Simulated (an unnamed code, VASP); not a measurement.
# GaSb in VASP and in the unnamed code

```
Sb Ga
1.0
    -2.75343    2.75343    1.59071
     2.75343   -2.75343    1.59071
     2.75343    2.75343   -1.59071
Sb Ga
1 1
Cartesian
  0.0000 0.0000 0.0000
  0.0000 2.7534 0.7954
```

Alike in both runs: task relaxation of cell and atoms; functional PBEsol; k mesh 10 × 10 × 10; occupations fermi-dirac, width 0.05 eV; no spin polarisation.

|  | VASP | unnamed code |
| --- | --- | --- |
| version | VASP 6.6.1 | unnamed code |
| potentials or method | VASP PAW PBE potentials, release 64 (Sb, Ga_d), cutoff 600 eV | all-electron LAPW, scalar-relativistic |

```csv
,VASP,unnamed code,unnamed code less VASP
relaxed volume (Å³/atom),22.87,22.86,-0.009
relaxed length of the cell vector where the two differ most in proportion (Å),4.144,4.143,-0.0007
```

VASP's potentials were made for PBE, not for PBEsol. The unnamed code ran all-electron here, and VASP with PAW potentials.

Neither program's run includes spin-orbit coupling.

Cost of the runs:

|  | VASP | unnamed code |
| --- | --- | --- |
| wall time | not given | 143 s |
| run on | 1 core | 1 thread |
| processor | AMD EPYC 9R14 (Zen 4) | Arm Neoverse V1 |
| launch command | `mpirun -np 1 vasp_std > vasp.out` | `dft run input.yaml --threads 1 --pin off --max-ram 3072MiB --backend cpu --events-out ev --progress --plain --runs-dir out` |

Each run was timed once on a shared host, so it is rough. The unnamed code's time covers its whole relaxation, of 5 steps. The unnamed code was a development build. These times show the scale of the cost.
